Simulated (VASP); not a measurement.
Crystal: CsRe3.

```
Cs Re
1.0
     0.00000    4.32000    4.32000
     4.32000    0.00000    4.32000
     4.32000    4.32000    0.00000
Cs Re
1 3
Direct
  0.00000 0.00000 0.00000
  0.50000 0.50000 0.50000
  0.25000 0.25000 0.25000
  0.75000 0.75000 0.75000
```

| Item | Value |
| --- | --- |
| Program | VASP 6.6.1 |
| Task | relaxation of cell and atoms |
| Functional | PBE |
| Dispersion | D3(BJ) |
| Potentials or basis | VASP PAW PBE potentials, release 64 (Cs_sv, Re) |
| Cutoff | 600 eV |
| k mesh | 4 × 4 × 4 |
| Occupations | gaussian, width 0.1 eV |
| Spin | no spin polarisation |

At the start: pressure -18.4 GPa; volume 40.31 Å³/atom.

Q: How do energy, volume and symmetry change on relaxing?

A: Over 5 steps the energy falls by 3159.9 meV/atom and the volume is 17.53 Å³/atom (-56.5 %); space group Fm-3m (No. 225, to 0.1 Å) before and after.

The path:
| step | energy change (eV) | largest force (eV/Å) | pressure (GPa) | volume (Å³) |
| --- | --- | --- | --- | --- |
| 1 | 0.0000 | 0.0000 | -18.36 | 161.24 |
| 2 | -12.3771 | 0.0000 | -13.32 | 75.69 |
| 3 | -12.6153 | 0.0000 | 5.06 | 68.27 |
| 4 | -12.6395 | 0.0000 | -0.12 | 70.11 |
| 5 | -12.6395 | 0.0000 | -0.05 | 70.11 |

Final structure:
```yaml
crystal:
  lattice:
    - [0.00000, 3.27284, 3.27284]
    - [3.27284, 0.00000, 3.27284]
    - [3.27284, 3.27284, 0.00000]
  atoms:
    - { symbol: Cs, position: [0.00000, 0.00000, 0.00000] }
    - { symbol: Re, position: [0.50000, 0.50000, 0.50000] }
    - { symbol: Re, position: [0.25000, 0.25000, 0.25000] }
    - { symbol: Re, position: [0.75000, 0.75000, 0.75000] }
```

Caveat: the volume moved by over 15 % at a fixed basis, so the end points are rough.

Cost: the PBE+D3(BJ) cell relaxation behind this (4 atoms in its input) took 8.4 min of wall time on one MPI rank of Intel Xeon 8259CL. Command: `mpirun -np 1 vasp_std > vasp.out`. The host was shared, so the time is rough.
